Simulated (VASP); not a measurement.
Input of a VASP 6.6.1 run:

File INCAR:

```
SYSTEM = Si
PREC = Accurate
ENCUT = 500
EDIFF = 1E-6
ISMEAR = -1
SIGMA = 0.05
LREAL = Auto
LASPH = .True.
NELM = 120
ALGO = Normal
ISIF = 2
LWAVE = .False.
LCHARG = .False.
GGA = RP
NBANDS = 141
ISYM = 0
GGA_COMPAT = .False.
```

File KPOINTS:

```
Automatic mesh
0
Gamma
  1 1 1
  0.25 0.25 0.25
```

Contents of POSCAR:

```
Si
1.0
    0.0000000000      8.1491840000      8.1491840000
    8.1491840000      0.0000000000      8.1491840000
    8.1491840000      8.1491840000      0.0000000000
Si
54
Direct
    0.9835910000      0.0178480000      0.0110950000
    0.6701270000      0.0070250000      0.9844370000
    0.0053470000      0.6650640000      0.9932740000
    0.9912750000      0.9996010000      0.6740230000
    0.3440740000      0.3305260000      0.3315290000
    0.6748290000      0.6661350000      0.9920290000
    0.6755060000      0.9845830000      0.6710150000
    0.9911940000      0.6617980000      0.6796200000
    0.6651470000      0.6588000000      0.6841150000
    0.0919760000      0.0895070000      0.0706630000
    0.7371390000      0.0805660000      0.0928670000
    0.0828190000      0.7481640000      0.0826200000
    0.0798270000      0.0831750000      0.7557920000
    0.4219350000      0.4067850000      0.4245600000
    0.7618340000      0.7513730000      0.0728590000
    0.7493430000      0.0873600000      0.7525370000
    0.0721110000      0.7464090000      0.7534880000
    0.7506830000      0.7528510000      0.7540020000
    0.0066550000      0.9840270000      0.3390450000
    0.3368010000      0.3381720000      0.0021670000
    0.6808250000      0.0007720000      0.3310080000
    0.9987370000      0.6716360000      0.3394610000
    0.3206770000      0.3362070000      0.6700340000
    0.6572980000      0.6694940000      0.3276960000
    0.0893870000      0.0840840000      0.4186140000
    0.4106120000      0.4166150000      0.0838260000
    0.7527510000      0.0771660000      0.4192130000
    0.0975210000      0.7546340000      0.4115580000
    0.4240440000      0.4226360000      0.7446980000
    0.7590070000      0.7470600000      0.4174130000
    0.0088210000      0.3444240000      0.9990980000
    0.3368680000      0.0054400000      0.3332380000
    0.6682320000      0.3331950000      0.0078710000
    0.9929660000      0.3277980000      0.6802240000
    0.3397890000      0.6585840000      0.3241270000
    0.6674510000      0.3251590000      0.6676080000
    0.0845860000      0.4139690000      0.0788010000
    0.4271120000      0.0843550000      0.4138890000
    0.7499820000      0.4256750000      0.0874880000
    0.0759850000      0.4245300000      0.7509930000
    0.4087410000      0.7487710000      0.4174230000
    0.7503420000      0.4129320000      0.7444470000
    0.3356750000      0.9961490000      0.9784810000
    0.9994890000      0.3350230000      0.3290330000
    0.3409120000      0.6572040000      0.9971370000
    0.3268980000      0.0001500000      0.6738560000
    0.6670730000      0.3424300000      0.3315810000
    0.3324740000      0.6499730000      0.6731100000
    0.4150510000      0.0868880000      0.0830590000
    0.0886390000      0.4111070000      0.4126300000
    0.4259950000      0.7483300000      0.0730120000
    0.4203350000      0.0717470000      0.7538720000
    0.7455560000      0.4227050000      0.4148780000
    0.4072950000      0.7489640000      0.7497400000
```

Potentials or basis: VASP PAW PBE potentials, release 64 (Si).

The run is started by

```bash
$ cat potpaw_PBE.64/Si/POTCAR > POTCAR
$ mpirun -np 1 vasp_std > vasp.out
```

Q: Estimate the largest force.

A: 3.941 eV/Å.

Q: What does it give for the band gap on the k mesh?

A: 0.69 eV.

Q: What does it give for the pressure?

A: 5.3 GPa.

Stress tensor (GPa, compression positive):
```
 5.30 -0.31  0.51
-0.31  5.53 -0.28
 0.51 -0.28  5.15
```

Caveat: the cell stands under pressure; the PAW data sets were made with another functional, which shifts forces and pressure a little; a shifted mesh leaves out Γ, where band edges can lie. A k mesh can miss the band edges.

Run time: the RPBE single point behind this (54 atoms in its input) took 27 min on one MPI rank of virtual AMD Turin. The host was shared, so the time is rough.
